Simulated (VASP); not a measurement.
Wanted: the native input for a VASP 6.6.1 run.

```yaml
Task: single point
Functional: r2SCAN
Potentials_or_basis: VASP PAW PBE potentials, release 64 (Hf_pv, Si)
Cutoff: 520 eV
k_mesh: 6 × 6 × 4
Occupations: gaussian, width 0.1 eV
Spin: no spin polarisation
Dipole_correction: no
Further_INCAR_settings: ALGO = Normal; EDIFF = 1e-07; NBANDS = 33
```

Crystal: Hf2Si.

```
CELL_PARAMETERS angstrom
-3.25584 3.26711 2.58180
3.26967 -3.30366 2.64569
3.22887 3.27669 -2.62815
ATOMIC_POSITIONS crystal
Hf 0.83758 0.64776 0.50120
Hf 0.34445 0.83546 0.18105
Hf 0.16116 0.34470 0.49634
Hf 0.64501 0.15856 0.80486
Si 0.76100 0.76283 0.01355
Si 0.25702 0.25213 0.99144
```

One way to write it, as run:

POSCAR

```
Hf2Si
1.0
   -3.2558375624      3.2671089426      2.5817996185
    3.2696721442     -3.3036578502      2.6456923626
    3.2288684760      3.2766887639     -2.6281483337
Hf Si
4 2
Direct
    0.8375838124      0.6477639333      0.5011960718
    0.3444512279      0.8354640466      0.1810520348
    0.1611596586      0.3447014338      0.4963448871
    0.6450144328      0.1585558437      0.8048570565
    0.7609973863      0.7628270325      0.0135526970
    0.2570214359      0.2521287571     -0.0085572422
```

INCAR.step1

```
SYSTEM = Hf2Si
ALGO = Normal ; EDIFF = 1E-4
ENCUT = 520 ; GGA = PE
ISMEAR = 0 ; LASPH = .TRUE.
LCHARG = .FALSE. ; LREAL = .FALSE.
LWAVE = .TRUE. ; NBANDS = 33
NELM = 100 ; PREC = Accurate
SIGMA = 0.1
```

INCAR.step2

```
SYSTEM = Hf2Si
ALGO = Normal ; EDIFF = 1E-7
ENCUT = 520 ; ISIF = 2
ISMEAR = 0 ; ISTART = 1
LASPH = .TRUE. ; LCHARG = .TRUE.
LELF = .TRUE. ; LMIXTAU = .TRUE.
LREAL = .FALSE. ; LVHAR = .TRUE.
LWAVE = .FALSE. ; METAGGA = R2SCAN
NBANDS = 33 ; NELM = 100
PREC = Accurate ; SIGMA = 0.1
```

KPOINTS

```
k-points
0
G
  6 6 4
  0 0 0
```

Potentials or basis: VASP PAW PBE potentials, release 64 (Hf_pv, Si).

Launch:

```sh
$ cat potpaw_PBE.64/Hf_pv/POTCAR potpaw_PBE.64/Si/POTCAR > POTCAR
$ cp INCAR.step1 INCAR
$ mpirun -np 1 vasp_std > vasp.out
$ cp INCAR.step2 INCAR
$ mpirun -np 1 vasp_std > vasp.out
```

Results of the run:

```json
{
  "Pressure": "-0.1 GPa",
  "Largest force": "1.113 eV/Å",
  "Band gap on the k mesh": "zero (bands 24 and 25 overlap by 0.48 eV)"
}
```

Caveat: the stress differs along the axes, from -2 to 3 GPa; the PAW data sets were made with another functional, which shifts forces and pressure a little; spin-orbit coupling is left out, which moves the levels of the heavy elements.

Wall time 11 min on 1 thread of AMD EPYC 9R45 96-Core Processor (Zen 5), with other jobs on the host, peak memory 0.37 GiB.
